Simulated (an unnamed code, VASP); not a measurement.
# Au in VASP and in the unnamed code

Contents of INCAR:

```
SYSTEM = Au
  PREC = Accurate
  ENCUT = 500
  EDIFF = 1E-6
  ISMEAR = -1
  SIGMA = 0.03
  LREAL = .False.
  LASPH = .True.
  NELM = 120
  ALGO = Normal
  ISIF = 2
  LWAVE = .False.
  LCHARG = .False.
  GGA = PE
  NBANDS = 18
  GGA_COMPAT = .False.
```

The input KPOINTS:

```
regular mesh
0
Gamma
  14 14 8
  0 0 0
```

File POSCAR:

```
Au
1.0
    2.8999984104      0.0000000000      0.0000000000
   -1.4499992052      2.5114722944      0.0000000000
    0.0000000000      0.0000000000      4.9288000000
Au
2
Direct
    0.3333333333      0.6666666667      0.7500000000
    0.6666666667      0.3333333333      0.2500000000
```

Input for the unnamed code:

```yaml
crystal:
  lattice:
    - [2.8999984104, 0.0, 0.0]
    - [-1.4499992052, 2.5114722944, 0.0]
    - [0.0, 0.0, 4.9288]
  atoms:
    - { symbol: Au, position: [0.3333333333, 0.6666666667, 0.75] }
    - { symbol: Au, position: [0.6666666667, 0.3333333333, 0.25] }
kpoints:
  mp_grid: { grid: [14, 14, 8] }
  band_path:
    path:
      - [0.0, 0.0, 0.0]
      - [0.5, 0.0, 0.0]
      - [0.3333333333, 0.3333333333, 0.0]
      - [0.0, 0.0, 0.0]
      - [0.0, 0.0, 0.5]
      - [0.5, 0.0, 0.5]
      - [0.3333333333, 0.3333333333, 0.5]
      - [0.0, 0.0, 0.5]
      - [0.5, 0.0, 0.5]
    npoints: 5
scf:
  occupations: { method: fermi_dirac, width: 0.03 }
hamiltonian:
  xc: pbe
  pseudopotentials: { kind: all_electron, lapw: { basis_error: 0.0005 } }
output:
  forces: true
  stress: true
  eigenvalues: true
```

Change from the starting cell: zz strain of +1 %.

Alike in both runs: task single point; functional PBE; k mesh 14 × 14 × 8; occupations fermi-dirac, width 0.03 eV; no spin polarisation.

|  | VASP | unnamed code |
| --- | --- | --- |
| version | VASP 6.6.1 | unnamed code |
| potentials or method | VASP PAW PBE potentials, release 64 (Au), cutoff 500 eV | all-electron LAPW, scalar-relativistic |

```csv
,VASP,unnamed code,unnamed code less VASP
pressure (GPa),0.5,0.7,+0.20
"traceless stress, the component that is largest in VASP (GPa)",-0.36,-0.35,+0.009
```

The unnamed code ran all-electron here, and VASP with PAW potentials.

Neither program's run includes spin-orbit coupling.

Run times:

- unnamed code: 97 s of wall time on 1 thread of an Intel Xeon Platinum 8175M (Skylake/Cascade Lake), started by `dft run input.yaml --threads 1 --pin off --max-ram 3072MiB --backend cpu --events-out ev --progress --plain --runs-dir out`.

Each run was timed once on a shared host, so it is rough. A run may also have computed things that aren't shown. The unnamed code was a development build.
